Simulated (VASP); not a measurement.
Be: relaxation of cell and atoms with PBEsol

Be:

```
Be
1.0
    -1.53126    1.53126    0.84142
     1.53126   -1.53126    0.84142
     1.53126    1.53126   -0.84142
Be
2
Direct
  0.62500 0.87500 0.75000
  0.37500 0.12500 0.25000
```

```yaml
Program: VASP 6.6.1
Task: relaxation of cell and atoms
Functional: PBEsol
Potentials_or_basis: VASP PAW PBE potentials, release 64 (Be)
Cutoff: 600 eV
k_mesh: 26 × 26 × 26
Occupations: fermi-dirac, width 0.05 eV
Spin: no spin polarisation
Target_pressure: 290 GPa
Dipole_correction: no
Further_INCAR_settings: ALGO = Normal; EDIFF = 1e-06; IBRION = 2; EDIFFG = -0.005; NSW = 32; ISIF = 3
```

- Relaxed volume: 3.96 Å³/atom
- Relaxed cell: a = 2.326 Å, b = 2.326 Å, c = 2.326 Å, α = 97.53°, β = 97.53°, γ = 137.54°
- Space group after relaxing (to 0.1 Å): I4_1/amd (No. 141)
- Energy change on relaxing (the run minimises the enthalpy): -28.7 meV/atom
- Ionic steps: 3
- Pressure after relaxing: 290.0 GPa
- Band gap on the k mesh: zero (bands 2 and 3 overlap by 10.20 eV)

Stress tensor (GPa, compression positive):
```
290.08   0.00   0.00
  0.00 290.08   0.00
  0.00   0.00 289.87
```

The path:
| step | energy change (eV) | largest force (eV/Å) | pressure (GPa) | volume (Å³) |
| --- | --- | --- | --- | --- |
| 1 | 0.0000 | 0.0000 | 293.35 | 7.89 |
| 2 | -0.1701 | 0.0000 | 283.46 | 7.99 |
| 3 | -0.0573 | 0.0000 | 290.01 | 7.92 |

Final structure:
```xyz
2
Lattice="-1.5334 1.5334 0.8424 1.5334 -1.5334 0.8424 1.5334 1.5334 -0.8424" Properties=species:S:1:pos:R:3 pbc="T T T"
Be    1.5334    0.7667    0.6318
Be    0.0000    0.7667    0.2106
```

Levels at points of the mesh, in eV from the Fermi level:
```csv
k point,band 1,band 2,band 3,band 4,band 5,band 6
"(0.00, 0.00, 0.00)",-16.43,1.00,1.00,9.14,20.21,27.86
"(0.50, 0.00, 0.00)",-9.32,-2.32,3.03,5.40,8.68,12.69
"(0.50, 0.50, 0.00)",-12.02,-12.02,8.70,8.70,20.32,20.32
"(0.50, 0.50, 0.50)",-11.20,-11.20,1.21,1.21,23.54,23.54
```

Wall time 47 s on 1 thread of Intel(R) Xeon(R) 6975P-C (Granite Rapids) (shared host), peak memory 0.19 GiB.

Caveat: the cell is relaxed towards a set pressure, so the run minimises the enthalpy, not the energy; the PAW data sets were made with another functional, which shifts forces and pressure a little.
